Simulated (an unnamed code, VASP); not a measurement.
Si3N in VASP and in the unnamed code

```
CELL_PARAMETERS angstrom
3.81552 0.00000 0.00000
-1.90776 3.30433 0.00000
0.00000 0.00000 25.79138
ATOMIC_POSITIONS crystal
Si 0.66667 0.33333 0.15509
Si 0.33333 0.66667 0.18598
Si 0.33333 0.66667 0.27748
Si 0.66667 0.33333 0.30703
Si 0.66667 0.33333 0.39974
Si 0.33333 0.66667 0.42616
N 0.33333 0.66667 0.56962
N 0.33333 0.66667 0.61227
```

Alike in both runs: task single point; functional PBE; dispersion D3(BJ); k mesh 9 × 9 × 1; occupations gaussian, width 0.05 eV; no spin polarisation.

```csv
,VASP,unnamed code
version,VASP 6.6.1,unnamed code
potentials or method,"VASP PAW PBE potentials, release 64 (Si, N)","scalar-relativistic, plane waves, PAW"
plane-wave cutoff (eV),520,420
valence electrons in the cell,34,34
```

```tsv
	VASP	unnamed code	unnamed code less VASP
gap on the k mesh at the Fermi level (eV)	none	none	-
rms of the force components (eV/Å)	0.633	0.186	-0.4475
work function, face that differs most (eV)	4.76	4.76	-0.004
```

Atom by atom the forces differ by 0.520 eV/Å (rms over components). A gap of «none» marks a metal or a gap that the smearing closes. One of these differences is far larger than is usual between the two programs; its cause wasn't traced.

Noted on VASP's run: the standard files for N, O and F lose accuracy on very short bonds.

Run times:

|  | VASP | unnamed code |
| --- | --- | --- |
| wall time | not given | 11 s |
| run on | 1 core | 1 thread |
| processor | Intel Xeon 6975P-C (Granite Rapids) | Arm Neoverse V2 |
| launch command | `mpirun -np 1 vasp_std > vasp.out` | `dft run input.yaml --threads 1 --pin off --max-ram 3072MiB --backend cpu --events-out ev --progress --plain --runs-dir out` |

Each time is that of a single run on a shared host, so it is rough. A run may also have computed things that aren't shown. The unnamed code was a development build.
